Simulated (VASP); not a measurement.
A run of VASP 6.6.1 is set up as follows.

File INCAR:

```
SYSTEM = HfO2
PREC = Accurate ; ENCUT = 520
EDIFF = 1E-7 ; ISMEAR = -1
SIGMA = 0.03 ; LREAL = .False.
LASPH = .True. ; NELM = 60
ALGO = Normal ; ISIF = 2
LWAVE = .False. ; LCHARG = .False.
GGA = PS ; NBANDS = 56
```

KPOINTS

```
regular mesh
0
Gamma
  4 4 4
  0 0 0
```

The input POSCAR:

```
HfO2
1.0
    5.0956734830      0.0000000000     -0.0019059093
    0.0000000000      5.1770534454      0.0000000000
   -0.8783733195      0.0000000000      5.1969320041
Hf O
4 8
Direct
    0.2771460130      0.4570424417      0.7081773996
    0.7228539870      0.9570424417      0.7918226004
    0.7228539870      0.5429575583      0.2918226004
    0.2771460130      0.0429575583      0.2081773996
    0.4471298720      0.7418174877      0.9799937868
    0.5528701280      0.2418174877      0.5200062132
    0.5528701280      0.2581825123      0.0200062132
    0.4471298720      0.7581825123      0.4799937868
    0.0712242641      0.3373179039      0.3408984899
    0.9287757359      0.8373179039      0.1591015101
    0.9287757359      0.6626820961      0.6591015101
    0.0712242641      0.1626820961      0.8408984899
```

Potentials or basis: VASP PAW PBE potentials, release 64 (Hf_pv, O).

Launch:

```console
$ cat potpaw_PBE.64/Hf_pv/POTCAR potpaw_PBE.64/O/POTCAR > POTCAR
$ mpirun -np 1 vasp_std > vasp.out
```

Q: What does it give for the largest force?

A: 0.072 eV/Å.

Q: Estimate the band gap on the k mesh.

A: 3.93 eV (least direct gap 4.03 eV).

Q: Predict the pressure.

A: -3.0 GPa.

Stress tensor (GPa, compression positive):
```
-2.98  0.00 -0.19
 0.00 -3.04  0.00
-0.19  0.00 -3.06
```

Caveat: the cell stands under tension; the PAW data sets were made with another functional, which shifts forces and pressure a little; spin-orbit coupling is left out, which moves the levels of the heavy elements. A k mesh can miss the band edges.

Time and hardware: the PBEsol single point behind this (12 atoms in its input) needed 3.7 min on one MPI rank of AMD EPYC 7R13 (Zen 3). The host was shared, so the time is rough.
